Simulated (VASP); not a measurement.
# AgS (Fm-3m) in VASP: settings compared

Aim: see how the results for AgS move with the level of theory and the settings. Levels: r2SCAN, PBE. Tasks: single point, relaxation of cell and atoms.

Everything below comes from runs of VASP 6.6.1. Logs are shortened: lines on timing, memory, paths and dates and some standing lists are left out, and cuts for length are marked.

### Step 1. The cell of the first run

The structure is cubic, space group Fm-3m (No. 225). Conventional cell: a = 5.283 Å, b = 5.283 Å, c = 5.283 Å, α = 90.00°, β = 90.00°, γ = 90.00°. Within 3.5 Å of Ag (site symmetry m-3m) lie 6 S at 2.64 Å. Within 3.5 Å of S (site symmetry m-3m) lie 6 Ag at 2.64 Å.

### Step 2. Single point, r2SCAN

POSCAR reads:

```
AgS
1.0
    0.0000000000      2.6414418321      2.6414418321
    2.6414418321      0.0000000000      2.6414418321
    2.6414418321      2.6414418321      0.0000000000
Ag S
1 1
Direct
    0.0000000000      0.0000000000      0.0000000000
    0.5000000000      0.5000000000      0.5000000000
```

INCAR.step1 reads:

```
SYSTEM = AgS
  PREC = Accurate
  ENCUT = 520
  ISMEAR = 0
  SIGMA = 0.1
  LREAL = .FALSE.
  LASPH = .TRUE.
  NELM = 60
  NBANDS = 16
  GGA = PE
  ALGO = Normal
  EDIFF = 1E-4
  LWAVE = .TRUE.
  LCHARG = .FALSE.
```

INCAR.step2 reads:

```
SYSTEM = AgS
  PREC = Accurate
  ENCUT = 520
  EDIFF = 1E-6
  ISMEAR = 0
  SIGMA = 0.1
  LREAL = .FALSE.
  LASPH = .TRUE.
  NELM = 60
  ALGO = Normal
  ISIF = 2
  LWAVE = .FALSE.
  LCHARG = .FALSE.
  METAGGA = R2SCAN
  LMIXTAU = .TRUE.
  NBANDS = 16
  ISTART = 1
```

KPOINTS reads:

```
Automatic mesh
0
G
  18 18 18
  0 0 0
```

Potentials or basis: VASP PAW PBE potentials, release 64 (Ag, S).

Command:

```bash
$ cat potpaw_PBE.64/Ag/POTCAR potpaw_PBE.64/S/POTCAR > POTCAR
$ cp INCAR.step1 INCAR
$ mpirun -np 1 vasp_std > vasp.out
$ cp INCAR.step2 INCAR
$ mpirun -np 1 vasp_std > vasp.out
```

OUTCAR:

```text
SYSTEM = AgS
   PREC = Accurate
   ENCUT = 520
   EDIFF = 1E-6
   ISMEAR = 0
   LREAL = .FALSE.
   LASPH = .TRUE.
   NELM = 60
   ISIF = 2
   METAGGA = R2SCAN
   ISTART = 1

 ion  position               nearest neighbor table
   1  0.000  0.000  0.000-   2 2.64   2 2.64   2 2.64   2 2.64   2 2.64   2 2.64
   2  0.500  0.500  0.500-   1 2.64   1 2.64   1 2.64   1 2.64   1 2.64   1 2.64

  LATTYP: Found a face centered cubic cell.
 ALAT       =     5.2828836642

  Lattice vectors:

 A1 = (   0.0000000000,   2.6414418321,   2.6414418321)
 A2 = (   2.6414418321,   0.0000000000,   2.6414418321)
 A3 = (   2.6414418321,   2.6414418321,   0.0000000000)

Analysis of symmetry for initial positions (statically):
=====================================================================
 Subroutine PRICEL returns:
 Original cell was already a primitive cell.

 Routine SETGRP: Setting up the symmetry group for a
 face centered cubic supercell.

 Subroutine GETGRP returns: Found 48 space group operations
 (whereof 48 operations were pure point group operations)
 out of a pool of 48 trial point group operations.

The static configuration has the point symmetry O_h .

Analysis of symmetry for dynamics (positions and initial velocities):
=====================================================================
 Subroutine PRICEL returns:
 Original cell was already a primitive cell.

 Routine SETGRP: Setting up the symmetry group for a
 face centered cubic supercell.

 Subroutine GETGRP returns: Found 48 space group operations
 (whereof 48 operations were pure point group operations)
 out of a pool of 48 trial point group operations.

The dynamic configuration has the point symmetry O_h .

 Subroutine INISYM returns: Found 48 space group operations
 (whereof 48 operations are pure point group operations),
 and found     1 'primitive' translations

----------------------------------------------------------------------------------------

                                     Primitive cell

  volume of cell :      36.8598

  direct lattice vectors                    reciprocal lattice vectors
     0.000000000  2.641441832  2.641441832    -0.189290559  0.189290559  0.189290559
     2.641441832  0.000000000  2.641441832     0.189290559 -0.189290559  0.189290559
     2.641441832  2.641441832  0.000000000     0.189290559  0.189290559 -0.189290559

  length of vectors
     3.735562863  3.735562863  3.735562863     0.327860865  0.327860865  0.327860865

  position of ions in fractional coordinates (direct lattice)
     0.000000000  0.000000000  0.000000000
     0.500000000  0.500000000  0.500000000

  ion indices of the primitive-cell ions
   primitive index   ion index
                 1           1
                 2           2

----------------------------------------------------------------------------------------

 KPOINTS: Automatic mesh

Automatic generation of k-mesh.
 Grid dimensions read from file:
 generate k-points for:   18   18   18

 Generating k-lattice:

  Cartesian coordinates                     Fractional coordinates (reciprocal lattice)
    -0.010516142  0.010516142  0.010516142     0.055555556  0.000000000  0.000000000
     0.010516142 -0.010516142  0.010516142     0.000000000  0.055555556  0.000000000
     0.010516142  0.010516142 -0.010516142     0.000000000  0.000000000  0.055555556

  Length of vectors
     0.018214492  0.018214492  0.018214492

  Shift w.r.t. Gamma in fractional coordinates (k-lattice)
     0.000000000  0.000000000  0.000000000

 Subroutine IBZKPT returns following result:
 ===========================================

 Found    195 irreducible k-points:

 Following reciprocal coordinates:
            Coordinates               Weight
  0.000000  0.000000  0.000000      1.000000
  0.055556  0.000000  0.000000      8.000000
  0.111111  0.000000  0.000000      8.000000
  0.166667  0.000000  0.000000      8.000000
  0.222222  0.000000  0.000000      8.000000
  0.277778  0.000000  0.000000      8.000000
[... 16 lines left out ...]
 -0.277778  0.055556  0.000000     24.000000
 -0.222222  0.055556  0.000000     24.000000
 [... further k-points ...]
   k-points           NKPTS =    195   k-points in BZ     NKDIM =    195   number of bands    NBANDS=     16
   number of dos      NEDOS =    301   number of ions     NIONS =      2
   total plane-waves  NPLWV =  21952
   dimension x,y,z NGX =    28 NGY =   28 NGZ =   28
   dimension x,y,z NGXF=    56 NGYF=   56 NGZF=   56
   ions per type =               1   1
   NGX,Y,Z   is equivalent  to a cutoff of  12.46, 12.46, 12.46 a.u.
   NGXF,Y,Z  is equivalent  to a cutoff of  24.92, 24.92, 24.92 a.u.
 SYSTEM =  AgS
   PREC   = accura    normal or accurate (medium, high low for compatibility)
   ISTART =      1    job   : 0-new  1-cont  2-samecut
   ICHARG =      0    charge: 1-file 2-atom 10-const
   ISPIN  =      1    spin polarized calculation?
   LNONCOLLINEAR =      F non collinear calculations
   LSORBIT =      F    spin-orbit coupling
   LASPH  =      T    aspherical Exc in radial PAW
   ENCUT  =  520.0 eV  38.22 Ry    6.18 a.u.   6.95  6.95  6.95*2*pi/ulx,y,z
   NELM   =     60;   NELMIN=  2; NELMDL=  0     # of ELM steps
   EDIFF  = 0.1E-05   stopping-criterion for ELM
   LREAL  =      F    real-space projection
   EDIFFG = 0.1E-04   stopping-criterion for IOM
   NSW    =      0    number of steps for IOM
   IBRION =     -1    ionic relax: 0-MD 1-quasi-New 2-CG
   NFREE  =      0    steps in history (QN), initial steepest desc. (CG)
   ISIF   =      2    stress and relaxation
   ISYM   =      2    0-nonsym 1-usesym 2-fastsym
   POTIM  = 0.5000    time-step for ionic-motion
   TEBEG  =    0.0;   TEEND  =   0.0 temperature during run
   PSTRESS=    0.0 pullay stress
   NELECT =      17.0000    total number of electrons
   NUPDOWN=      -1.0000    fix difference up-down
   EMIN   =  10.00;   EMAX   =-10.00  energy-range for DOS
   EFERMI =   0.00;   METHOD = LEGACY
   ISMEAR =     0;   SIGMA  =   0.10  broadening in eV -4-tet -1-fermi 0-gaus
   EFERMI_NEDOS =   21; number of points for ismear=-14 and -15
   IALGO  =     38    algorithm
   IMIX   =      4    mixing-type and parameters
     AMIX     =   0.40;   BMIX     =  1.00
     AMIX_MAG =   1.60;   BMIX_MAG =  1.00
  volume/ion in A,a.u.               =      18.43       124.37
  Fermi-wavevector in a.u.,A,eV,Ry     =   1.264853  2.390226 21.767326  1.599853
  Thomas-Fermi vector in A             =   2.398137
   LORBIT       =      0    0 simple, 1 ext, 2 COOP (PROOUT), +10 PAW based schemes
   METAGGA = R2SCAN    functional components
   LHFCALC =     F    Hartree Fock is set to
   AEXX    =    0.0000 exact exchange contribution
   IVDW    =     0    specifies the selected vdW correction
   LEPSILON=     F    determine dielectric tensor
   LRPA    =     F    only Hartree local field effects (RPA)
 non-spin polarized calculation
 Gauss-broadening in eV      SIGMA  =   0.10
  energy-cutoff  :      520.00
  volume of cell :       36.86
 maximum number of plane-waves:      1018
   NGX = 13   NGY = 13   NGZ = 13

 number of electron      16.9999996 magnetization

 Free energy of the ion-electron system (eV)
  ---------------------------------------------------
  ext. energy  EPLUGINS =         0.00000000
  ---------------------------------------------------
  free energy    TOTEN  =       -29.37516861 eV

  energy without entropy =      -29.36981766  energy(sigma->0) =      -29.37249314

 E-fermi :   5.8912     XC(G=0): -11.5232

 val. band max:        5.8847608636   @ k =   0.3889   0.1111   0.0000
 cond. band min:       5.8955647780   @ k =  -0.4444   0.2222   0.0000
 fundamental gap:      0.0108039145
 Fermi energy:         5.8911990727

 k-point     1 :       0.0000    0.0000    0.0000
  band No.  band energies     occupation
      1      -8.1480      2.00000
      2       1.7537      2.00000
      3       1.7537      2.00000
      4       1.7636      2.00000
      5       1.7636      2.00000
      6       1.7636      2.00000
[... 8 lines left out ...]
     15      20.1870      0.00000
     16      20.1870      0.00000

 k-point     2 :       0.0556    0.0000    0.0000
  band No.  band energies     occupation
      1      -8.1184      2.00000
      2       1.6980      2.00000
      3       1.6980      2.00000
      4       1.7387      2.00000
      5       1.7762      2.00000
      6       1.7762      2.00000
[... 8 lines left out ...]
     15      19.3521      0.00000
     16      19.3522      0.00000

 k-point     3 :       0.1111    0.0000    0.0000
  band No.  band energies     occupation
      1      -8.0316      2.00000
      2       1.5477      2.00000
      3       1.5477      2.00000
      4       1.6531      2.00000
      5       1.8157      2.00000
      6       1.8157      2.00000
[... 8 lines left out ...]
     15      18.5537      0.00000
     16      19.1704      0.00000

 k-point     4 :       0.1667    0.0000    0.0000
  band No.  band energies     occupation
      1      -7.8928      2.00000
      2       1.3456      2.00000
      3       1.3456      2.00000
      4       1.4752      2.00000
      5       1.8773      2.00000
      6       1.8773      2.00000
[... 8 lines left out ...]
     15      18.1845      0.00000
     16      19.3525      0.00000
[... 324 lines left out ...]
 k-point    22 :      -0.3333    0.0556    0.0000
  band No.  band energies     occupation
      1      -7.2131      2.00000
      2       0.1748      2.00000
      3       0.6688      2.00000
      4       0.8055      2.00000
      5       2.1175      2.00000
      6       2.1702      2.00000
[... 8 lines left out ...]
     15      19.5224      0.00000
     16      19.9523      0.00000

 k-point    23 :      -0.2778    0.0556    0.0000
  band No.  band energies     occupation
      1      -7.4176      2.00000
      2       0.5564      2.00000
      3       0.8047      2.00000
      4       1.0033      2.00000
      5       2.0371      2.00000
      6       2.0996      2.00000
[... 8 lines left out ...]
     15      19.2843      0.00000
     16      19.7072      0.00000

 k-point    24 :      -0.2222    0.0556    0.0000
  band No.  band energies     occupation
      1      -7.6260      2.00000
      2       0.9215      2.00000
      3       0.9786      2.00000
      4       1.2414      2.00000
      5       1.9545      2.00000
      6       2.0185      2.00000
[... 8 lines left out ...]
     15      19.0073      0.00000
     16      19.6893      0.00000

 [... further k-points ...]
[... 5 lines left out ...]
  --------------------------------------------------------------------------------------
  -------------------------------------------------------------------------------------
  Total       -0.3800004     -0.3800004     -0.3800004      0.0000000     -0.0000000      0.0000000
  in kB      -16.5173945    -16.5173945    -16.5173945      0.0000000     -0.0000000      0.0000000
  external PRESSURE =     -16.5173945 kB  Pullay stress =       0.0000000 kB

 VOLUME and BASIS-vectors are now :
 -----------------------------------------------------------------------------
  energy-cutoff  :      520.00
  volume of cell :       36.86
      direct lattice vectors                 reciprocal lattice vectors
     0.000000000  2.641441832  2.641441832    -0.189290559  0.189290559  0.189290559
     2.641441832  0.000000000  2.641441832     0.189290559 -0.189290559  0.189290559
     2.641441832  2.641441832  0.000000000     0.189290559  0.189290559 -0.189290559

 POSITION                                       TOTAL-FORCE (eV/Angst)
 -----------------------------------------------------------------------------------
      0.00000      0.00000      0.00000         0.000000     -0.000000      0.000000
      2.64144      2.64144      2.64144        -0.000000      0.000000     -0.000000
 -----------------------------------------------------------------------------------
    total drift:                                0.000000      0.000000      0.000000

  FREE ENERGIE OF THE ION-ELECTRON SYSTEM (eV)
  ---------------------------------------------------
  free  energy   TOTEN  =       -29.3751686119 eV

  energy  without entropy=      -29.3698176615  energy(sigma->0) =      -29.37249314
```

It took 2.7 min on 1 thread of Intel Xeon 6975P-C (Granite Rapids), shared host; peak memory 0.24 GiB.

Results:

```yaml
Free_energy: -29.3752 eV
Pressure: -1.7 GPa
Band_gap_on_the_k_mesh: zero (an odd number of electrons rules out a gap without spin polarisation)
```

Caveat: the PAW data sets were made with another functional, which shifts forces and pressure a little; an odd number of electrons without spin polarisation forces a metal; a magnetic or distorted state may lie lower.

### Step 3. Relaxation of cell and atoms, PBE

This run uses another cell than the first one, of 18.59 Å³/atom.

INCAR reads:

```
  ALGO = Normal
  EDIFF = 1E-7
  EDIFFG = -0.01
  ENCUT = 600
  GGA = PE
  IBRION = 2
  ISIF = 3
  ISMEAR = 0
  LASPH = True
  LCHARG = False
  LREAL = False
  LWAVE = False
  NELM = 100
  NSW = 100
  PREC = Accurate
  SIGMA = 0.1
```

KPOINTS reads:

```
k-points
0
Gamma
  18 18 18
```

POSCAR reads:

```
AgS
1.0
    0.0000000000      2.6488772113      2.6488772113
    2.6488772113      0.0000000000      2.6488772113
    2.6488772113      2.6488772113      0.0000000000
Ag S
1 1
Direct
    0.0000000000      0.0000000000      0.0000000000
    0.5000000000      0.5000000000      0.5000000000
```

Potentials or basis: VASP PAW PBE potentials, release 64 (Ag, S).

Command:

```bash
$ cat potpaw_PBE.64/Ag/POTCAR potpaw_PBE.64/S/POTCAR > POTCAR
$ mpirun -np 1 vasp_std > vasp.out
```

OUTCAR:

```text
EDIFF = 1E-7
   EDIFFG = -0.01
   ENCUT = 600
   GGA = PE
   IBRION = 2
   ISIF = 3
   ISMEAR = 0
   LASPH = True
   LREAL = False
   NELM = 100
   NSW = 100
   PREC = Accurate

 ion  position               nearest neighbor table
   1  0.000  0.000  0.000-   2 2.65   2 2.65   2 2.65   2 2.65   2 2.65   2 2.65
   2  0.500  0.500  0.500-   1 2.65   1 2.65   1 2.65   1 2.65   1 2.65   1 2.65

  LATTYP: Found a face centered cubic cell.
 ALAT       =     5.2977544226

  Lattice vectors:

 A1 = (   0.0000000000,   2.6488772113,   2.6488772113)
 A2 = (   2.6488772113,   0.0000000000,   2.6488772113)
 A3 = (   2.6488772113,   2.6488772113,   0.0000000000)

Analysis of symmetry for initial positions (statically):
=====================================================================
 Subroutine PRICEL returns:
 Original cell was already a primitive cell.

 Routine SETGRP: Setting up the symmetry group for a
 face centered cubic supercell.

 Subroutine GETGRP returns: Found 48 space group operations
 (whereof 48 operations were pure point group operations)
 out of a pool of 48 trial point group operations.

The static configuration has the point symmetry O_h .

Analysis of symmetry for dynamics (positions and initial velocities):
=====================================================================
[... 170 lines left out ...]
  external PRESSURE =      -8.2821598 kB  Pullay stress =       0.0000000 kB
[... 59 lines left out ...]
--------------------------------------- Ionic step        3  -------------------------------------------

 number of electron      17.0000002 magnetization

 Free energy of the ion-electron system (eV)
  ---------------------------------------------------
  ext. energy  EPLUGINS =         0.00000000
  ---------------------------------------------------
  free energy    TOTEN  =        -6.68982535 eV

  energy without entropy =       -6.68432536  energy(sigma->0) =       -6.68707536

 E-fermi :   6.0991     XC(G=0): -10.9191

 val. band max:        6.0756996526   @ k =  -0.4444   0.1667   0.0556
 cond. band min:       6.1117909405   @ k =  -0.4444   0.2222   0.0000
 fundamental gap:      0.0360912879
 Fermi energy:         6.0991272475

 k-point     1 :       0.0000    0.0000    0.0000
  band No.  band energies     occupation
      1      -7.3731      2.00000
      2       2.0689      2.00000
      3       2.0689      2.00000
      4       2.1000      2.00000
      5       2.1000      2.00000
      6       2.1000      2.00000
      7       5.1077      2.00000
      8       5.1077      2.00000
      9       5.1077      2.00000
     10       8.6061      0.00000
     11      16.4219      0.00000
     12      16.4219      0.00000
[... 331 lines left out ...]
 k-point    24 :      -0.2222    0.0556    0.0000
  band No.  band energies     occupation
      1      -6.8576      2.00000
      2       1.2732      2.00000
      3       1.3478      2.00000
      4       1.5896      2.00000
      5       2.2921      2.00000
      6       2.3528      2.00000
      7       3.6266      2.00000
      8       5.7240      2.00000
      9       6.3882      0.00004
     10      10.8124      0.00000
     11      14.0589      0.00000
     12      14.8283      0.00000

 [... further k-points ...]
[... 5 lines left out ...]
  --------------------------------------------------------------------------------------
  -------------------------------------------------------------------------------------
  Total        0.0003253      0.0003253      0.0003253      0.0000000      0.0000000     -0.0000000
  in kB        0.0141630      0.0141630      0.0141630      0.0000000      0.0000000     -0.0000000
  external PRESSURE =       0.0141630 kB  Pullay stress =       0.0000000 kB
[... 17 lines left out ...]
  FREE ENERGIE OF THE ION-ELECTRON SYSTEM (eV)
  ---------------------------------------------------
  free  energy   TOTEN  =        -6.6898253524 eV

  energy  without entropy=       -6.6843253585  energy(sigma->0) =       -6.68707536

 reached required accuracy - stopping structural energy minimisation
```

OSZICAR:

```text
N       E                     dE             d eps       ncg     rms          rms(c)
DAV:   1     0.974430240392E+02    0.97443E+02   -0.87541E+03  4704   0.141E+03
[... 26 lines left out ...]
DAV:   1    -0.669231546609E+01   -0.26318E-02   -0.41825E-02  4856   0.262E+00    0.361E-01
DAV:   2    -0.669004992551E+01    0.22655E-02   -0.78590E-03  4728   0.139E+00    0.162E-01
DAV:   3    -0.668986924681E+01    0.18068E-03   -0.26177E-04  4840   0.182E-01    0.786E-02
DAV:   4    -0.668983117043E+01    0.38076E-04   -0.15575E-04  4948   0.946E-02    0.427E-02
DAV:   5    -0.668982731784E+01    0.38526E-05   -0.78850E-06  5112   0.254E-02    0.168E-02
DAV:   6    -0.668982527860E+01    0.20392E-05   -0.17775E-06  5228   0.148E-02    0.249E-03
DAV:   7    -0.668982535243E+01   -0.73831E-07   -0.18519E-07  3600   0.424E-03
   3 F= -.66898254E+01 E0= -.66870754E+01  d E =-.975637E-03
```

Run time: 1.7 min. Hardware: 1 thread of Intel Xeon 6975P-C (Granite Rapids), shared host; peak memory 0.27 GiB.

What came out:

```yaml
Free_energy: -6.6898 eV
Relaxed_volume: 18.40 Å³/atom
Relaxed_cell: a = 3.733 Å, b = 3.733 Å, c = 3.733 Å, α = 60.00°, β = 60.00°, γ = 60.00°
Space_group_after_relaxing_to_0.1_Å: Fm-3m (No. 225)
Energy_gained_by_relaxing: 0.5 meV/atom
Ionic_steps: 3
Pressure_after_relaxing: 0.0 GPa
Band_gap_on_the_k_mesh: zero (an odd number of electrons rules out a gap without spin polarisation)
```

The path:
| step | energy change (eV) | largest force (eV/Å) | pressure (GPa) | volume (Å³) |
| --- | --- | --- | --- | --- |
| 1 | 0.0000 | 0.0000 | -0.83 | 37.17 |
| 2 | -0.0008 | 0.0000 | 0.33 | 36.66 |
| 3 | -0.0010 | 0.0000 | 0.00 | 36.80 |

Final structure:
```
CELL_PARAMETERS angstrom
0.00000 2.63997 2.63997
2.63997 0.00000 2.63997
2.63997 2.63997 0.00000
ATOMIC_POSITIONS crystal
Ag 0.00000 0.00000 0.00000
S 0.50000 0.50000 0.50000
```

Levels at points of the mesh, in eV from the Fermi level:
| k point | band 7 | band 8 | band 9 | band 10 | band 11 | band 12 |
| --- | --- | --- | --- | --- | --- | --- |
| (0.00, 0.00, 0.00) | -0.99 | -0.99 | -0.99 | 2.51 | 10.32 | 10.32 |
| (0.50, 0.00, 0.00) | -2.74 | 1.06 | 1.06 | 4.16 | 6.90 | 6.90 |
| (0.50, 0.50, 0.00) | -2.80 | -2.37 | -2.37 | 1.91 | 7.28 | 10.96 |

Caveat: an odd number of electrons without spin polarisation forces a metal; a magnetic or distorted state may lie lower.

The gap in the log of VASP goes by the Fermi energy; the results here count the filled bands.